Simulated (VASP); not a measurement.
Wanted: the native input for a VASP 6.6.1 run.

* Task: single point
* Functional: PBE
* Potentials or basis: VASP PAW PBE potentials, release 64 (Sr_sv, Zn, As_d)
* Cutoff: 510 eV
* k mesh: 4 × 4 × 4
* Occupations: fermi-dirac, width 0.1 eV
* Spin: no spin polarisation
* Hubbard terms: As p U = 3.38 eV
* Dipole correction: no
* Further INCAR settings: ALGO = Normal; EDIFF = 1e-06; NBANDS = 67

The structure of Sr3Zn2As4 lies in POSCAR:

```
Sr3Zn2As4
1.0
    0.0000000000      4.3236988168      0.0000000000
    8.0691220112     -2.1618494084     -0.0154762133
    2.7217327203      0.0000000000     -6.4638962919
Sr Zn As
3 2 4
Direct
    0.1421998066      0.2843996133      0.4275156377
    0.8578001934      0.7156003867      0.5724843623
    0.0000000000      0.0000000000      0.0000000000
    0.3270977556      0.6541955113      0.9710235955
    0.6729022444      0.3458044887      0.0289764045
    0.2073319626      0.4146639253      0.8152817372
    0.7926680374      0.5853360747      0.1847182628
    0.4894302542      0.9788605084      0.6869363554
    0.5105697458      0.0211394916      0.3130636446
```

These files were run (other wordings do the same):

INCAR

```
SYSTEM = Sr3Zn2As4
PREC = Accurate
ENCUT = 510
EDIFF = 1E-6
ISMEAR = -1
SIGMA = 0.1
LREAL = .FALSE.
LASPH = .TRUE.
NELM = 200
ALGO = Normal
ISIF = 2
LWAVE = .FALSE.
LCHARG = .FALSE.
LDAU = .TRUE.
LDAUTYPE = 2
LDAUL = -1 -1 1
LDAUU = 0 0 3.38
LDAUJ = 0 0 0
LDAUPRINT = 1
GGA = PE
NBANDS = 67
GGA_COMPAT = .FALSE.
```

KPOINTS

```
Automatic mesh
0
G
  4 4 4
  0 0 0
```

Potentials or basis: VASP PAW PBE potentials, release 64 (Sr_sv, Zn, As_d).

Command:

```sh
$ cat potpaw_PBE.64/Sr_sv/POTCAR potpaw_PBE.64/Zn/POTCAR potpaw_PBE.64/As_d/POTCAR > POTCAR
$ mpirun -np 1 vasp_std > vasp.out
```

Results of the run:

The pressure is 2.4 GPa and the largest force is 0.467 eV/Å. The band gap on the k mesh is 0.10 eV (least direct gap 0.35 eV).

Caveat: the U is typed as a test and isn't derived for this compound.

It took 3.8 min on 1 thread of Intel(R) Xeon(R) 6975P-C (Granite Rapids) (shared host), peak memory 0.5 GiB.
